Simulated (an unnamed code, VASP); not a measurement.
**Two plane-wave programs on CoCN**

INCAR

```
PREC = Accurate
ENCUT = 600
EDIFF = 1E-6
ISMEAR = 0
SIGMA = 0.1
LREAL = F
LASPH = T
NELM = 120
ALGO = Normal
ISIF = 2
LWAVE = F
LCHARG = T
LELF = T
LVHAR = T
NBANDS = 16
GGA_COMPAT = F
```

KPOINTS

```
regular mesh
0
Gamma
  6 6 6
```

File POSCAR:

```
CoCN
1.0
    1.4019882300      0.8094382820      3.6070378002
   -1.4019882300      0.8094382820      3.6070378002
    0.0000000000     -1.6188765640      3.6070378002
Co C N
1 1 1
Direct
    0.9974950000      0.9974950000      0.9974950000
    0.5551223300      0.5551223300      0.5551223300
    0.4381660000      0.4381660000      0.4381660000
```

Input for the unnamed code:

```yaml
crystal:
  lattice:
    - [1.40198823, 0.809438282, 3.6070378002]
    - [-1.40198823, 0.809438282, 3.6070378002]
    - [0.0, -1.618876564, 3.6070378002]
  atoms:
    - { symbol: Co, position: [0.997495, 0.997495, 0.997495] }
    - { symbol: C, position: [0.55512233, 0.55512233, 0.55512233] }
    - { symbol: "N", position: [0.438166, 0.438166, 0.438166] }
basis:
  ecutwfc: 420
kpoints:
  mp_grid: { grid: [6, 6, 6] }
hamiltonian:
  xc: lda
scf:
  occupations: { method: gaussian, width: 0.1 }
output:
  forces: true
  stress: true
  eigenvalues: true
```

Alike in both runs: task single point; functional LDA; k mesh 6 × 6 × 6; occupations gaussian, width 0.1 eV; no spin polarisation.

```csv
,VASP,unnamed code
version,VASP 6.6.1,unnamed code
potentials or method,"VASP PAW LDA potentials, release 64 (Co, C, N), cutoff 600 eV","scalar-relativistic, plane waves, PAW"
valence electrons in the cell,18,26
```

|  | VASP | unnamed code | unnamed code less VASP |
| --- | --- | --- | --- |
| gap on the k mesh at the Fermi level (eV) | none | none | - |
| pressure (GPa) | -16.7 | -17.2 | -0.48 |
| traceless stress, the component that is largest in VASP (GPa) | -1.01 | -1.38 | -0.368 |
| rms of the force components (eV/Å) | 0.078 | 0.067 | -0.0105 |

LDA's correlation is that of Perdew and Zunger in VASP and of Perdew and Wang (1992) in the unnamed code. Atom by atom the forces differ by 0.011 eV/Å (rms over components). A gap of «none» marks a metal or a gap that the smearing closes. VASP's potentials hold 18 valence electrons a cell and the unnamed code's 26, so a difference there can come from the potentials and not from the codes.

The k mesh is coarse, so the values compare programs but aren't converged.

Time and hardware:

|  | unnamed code | VASP |
| --- | --- | --- |
| wall time | 3.2 s | not given |
| run on | 1 thread | 1 core |
| processor | not recorded | Intel Xeon 6975P-C |
| launch command | `dft run input.yaml --threads 1 --pin off --max-ram 1331MiB --backend cpu --events-out ev --progress --plain --runs-dir out` | `mpirun -np 1 vasp_std > vasp.out` |

Each run was timed once on a host shared with other jobs, which can slow it. A time includes anything else that the run computed. The unnamed code was a development build.
